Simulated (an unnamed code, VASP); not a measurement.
## One calculation of AlZnC2N2, two programs

File INCAR:

```
SYSTEM = AlZnC2N2
ALGO = Normal ; EDIFF = 1E-7
EDIFFG = -0.04 ; ENCUT = 600
GGA = PE ; IBRION = 2
ISIF = 3 ; ISMEAR = 0
LASPH = .TRUE. ; LCHARG = .FALSE.
LREAL = .FALSE. ; LWAVE = .FALSE.
NELM = 80 ; NSW = 90
PREC = Accurate ; SIGMA = 0.1
```

KPOINTS

```
k-points
0
G
  6 6 2
  0 0 0
```

Contents of POSCAR:

```
AlZnC2N2
1.0
    3.0896644160      0.0000000000      0.0000000000
   -1.5448322080      2.6757278735      0.0000000000
    0.0000000000      0.0000000000      9.9191610813
Al Zn C N
1 1 2 2
Direct
    0.0000000000      0.0000000000      0.5000000000
    0.0000000000      0.0000000000      0.0000000000
    0.0000000000      0.0000000000      0.8120185974
    0.0000000000      0.0000000000      0.1879814026
    0.0000000000      0.0000000000      0.6939819216
    0.0000000000      0.0000000000      0.3060180784
```

Input for the unnamed code:

```yaml
crystal:
  lattice:
    - [3.089664416, 0.0, 0.0]
    - [-1.544832208, 2.6757278735, 0.0]
    - [0.0, 0.0, 9.9191610813]
  atoms:
    - { symbol: Al, position: [0.0, 0.0, 0.5] }
    - { symbol: Zn, position: [0.0, 0.0, 0.0] }
    - { symbol: C, position: [0.0, 0.0, 0.8120185974] }
    - { symbol: C, position: [0.0, 0.0, 0.1879814026] }
    - { symbol: "N", position: [0.0, 0.0, 0.6939819216] }
    - { symbol: "N", position: [0.0, 0.0, 0.3060180784] }
basis:
  ecutwfc: 420
kpoints:
  mp_grid: { grid: [6, 6, 2] }
hamiltonian:
  xc: pbe
scf:
  occupations: { method: gaussian, width: 0.1 }
  lower_state_search: "off"
output:
  forces: true
  stress: true
  eigenvalues: true
relax:
  adjacent_minimum: "off"
  f_tol: 0.04
  max_steps: 70
  cell: { stress_tol: 0.4 }
```

Alike in both runs: task relaxation of cell and atoms; functional PBE; k mesh 6 × 6 × 2; occupations gaussian, width 0.1 eV; no spin polarisation.

```csv
,VASP,unnamed code
version,VASP 6.6.1,unnamed code
potentials or method,"VASP PAW PBE potentials, release 64 (Al, Zn, C, N)","scalar-relativistic, plane waves, PAW"
plane-wave cutoff (eV),600,420
valence electrons in the cell,33,33
```

The unnamed code gave:

- gap on the k mesh at the Fermi level, each at its own relaxed structure (eV): none
- relaxed volume (Å³/atom): 13.71
- relaxed length of the cell vector where the two differ most in proportion (Å): 3.104

Task: Estimate VASP's values.

Result: gap on the k mesh at the Fermi level, each at its own relaxed structure (eV): none; relaxed volume (Å³/atom): 13.65; relaxed length of the cell vector where the two differ most in proportion (Å): 3.097.

A gap of «none» marks a metal or a gap that the smearing closes.

The k mesh is coarse, so the values compare programs but aren't converged. Noted on VASP's run: the standard files for N, O and F lose accuracy on very short bonds.

Time and hardware:

- unnamed code: 9.1 s of wall time on 1 thread of an AMD EPYC 7B13 (Zen 3), started by `dft run input.yaml --threads 1 --pin off --max-ram 2560MiB --backend cpu --events-out ev --progress --plain --runs-dir out`.

Each time is that of a single run on a shared host, so it is rough. The unnamed code's time covers its whole relaxation, of 6 steps. The unnamed code was a development build. These times show the scale of the cost.
